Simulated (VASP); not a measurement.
GeSb, 4 atoms in the cell. The cell holds a slab with vacuum, 4 atoms: a = 4.046 Å, b = 4.046 Å, c = 19.834 Å, α = 90.00°, β = 90.00°, γ = 120.00°.  This cell differs from its parent crystal: layers slid over each other.

```yaml
Program: VASP 6.6.1
Task: single point
Functional: PBE
Dispersion: D3(BJ)
Potentials_or_basis: VASP PAW PBE potentials, release 64 (Ge_d, Sb)
Cutoff: 410 eV
k_mesh: 9 × 9 × 1
Occupations: gaussian, width 0.1 eV
Spin: no spin polarisation
Dipole_correction: yes
Further_INCAR_settings: ALGO = Normal; EDIFF = 1e-06; NBANDS = 27; NELMDL = -8
```

Potentials or basis: VASP PAW PBE potentials, release 64 (Ge_d, Sb).

The run is started by

```sh
$ cat potpaw_PBE.64/Ge_d/POTCAR potpaw_PBE.64/Sb/POTCAR > POTCAR
$ mpirun -np 1 vasp_std > vasp.out
```

Hardware: 1 thread of Intel(R) Xeon(R) Processor (Emerald Rapids) (shared host).

How long does it take, and how much memory?

Run time: 6.5 min on 1 thread of Intel(R) Xeon(R) Processor (Emerald Rapids), on a shared host, peak memory 0.44 GiB. Counts: scf iterations 26, k points 41.
